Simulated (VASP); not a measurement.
Set up this calculation in VASP 6.6.1, as the native input.

```
Task                   : single point
Functional             : PBEsol
Potentials or basis    : VASP PAW PBE potentials, release 64 (In_d)
Cutoff                 : 500 eV
k mesh                 : 8 × 8 × 8
Occupations            : fermi-dirac, width 0.05 eV
Spin                   : no spin polarisation
Dipole correction      : no
Further INCAR settings : ALGO = Normal; EDIFF = 1e-06; NBANDS = 12
```

The structure of In lies in POSCAR:

```
In
1.0
   -1.8636999876      1.8636999876      1.8825252400
    1.8636999876     -1.8636999876      1.8825252400
    1.9013504924      1.9013504924     -1.8825252400
In
1
Direct
    0.0000000000      0.0000000000      0.0000000000
```

These files were run (other wordings do the same):

INCAR

```
SYSTEM = In
PREC = Accurate
ENCUT = 500
EDIFF = 1E-6
ISMEAR = -1
SIGMA = 0.05
LREAL = .False.
LASPH = .True.
NELM = 120
ALGO = Normal
ISIF = 2
LWAVE = .False.
LCHARG = .False.
GGA = PS
NBANDS = 12
GGA_COMPAT = .False.
```

KPOINTS

```
regular mesh
0
Gamma
  8 8 8
  0 0 0
```

Potentials or basis: VASP PAW PBE potentials, release 64 (In_d).

The run is started by

```bash
$ cat potpaw_PBE.64/In_d/POTCAR > POTCAR
$ mpirun -np 1 vasp_std > vasp.out
```

It gave:

| Item | Value |
| --- | --- |
| Pressure | -1.2 GPa |
| Band gap on the k mesh | zero (an odd number of electrons rules out a gap without spin polarisation) |

Caveat: the PAW data sets were made with another functional, which shifts forces and pressure a little; spin-orbit coupling is left out, which moves the levels of the heavy elements.

Run time: 16 s on 1 thread of Intel(R) Xeon(R) Platinum 8375C CPU @ 2.90GHz (Ice Lake) (shared host), peak memory 0.15 GiB.
